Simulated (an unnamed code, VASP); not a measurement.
**Two plane-wave programs on AgBr**

```
Ag Br
1.0
    -0.02584    2.86689    2.86689
     2.86689   -0.02584    2.86689
     2.86689    2.86689   -0.02584
Ag Br
1 1
Cartesian
  0.0000 0.0000 0.0000
  2.8540 2.8540 2.8540
```

Change from the starting cell: shear_111 strain -1.3%.

Alike in both runs: task single point; functional r2SCAN; k mesh 8 × 8 × 8; no spin polarisation.

|  | VASP | unnamed code |
| --- | --- | --- |
| version | VASP 6.6.1 | unnamed code |
| potentials or method | VASP PAW PBE potentials, release 64 (Ag, Br) | plane waves, PAW |
| plane-wave cutoff (eV) | 550 | 500 |
| occupations | gaussian, width 0.01 eV | fixed |
| valence electrons in the cell | 18 | 26 |

VASP gave:

| Quantity | Value |
| --- | --- |
| gap on the k mesh at the Fermi level (eV) | 1.24 |
| pressure (GPa) | 0.6 |
| traceless stress, the component that is largest in VASP (GPa) | 0.06 |

Question: What did the unnamed code give for the same quantities?

Answer: gap on the k mesh at the Fermi level (eV): 1.29; pressure (GPa): 0.6; traceless stress, the component that is largest in VASP (GPa): 0.06.

VASP's potentials were made for PBE, not for r2SCAN. VASP's potentials hold 18 valence electrons a cell and the unnamed code's 26, so a difference there can come from the potentials and not from the codes.

How long it took:

- unnamed code: 4.8 s of wall time on 4 threads of an Arm Neoverse N1, started by `dft run input.yaml --threads 4 --pin off --max-ram 3686MiB --backend cpu --events-out ev --progress --plain --runs-dir out`.

Each time is that of a single run on a host shared with other jobs, which can slow it. A time includes anything else that the run computed. The unnamed code was a development build. These times show the scale of the cost.
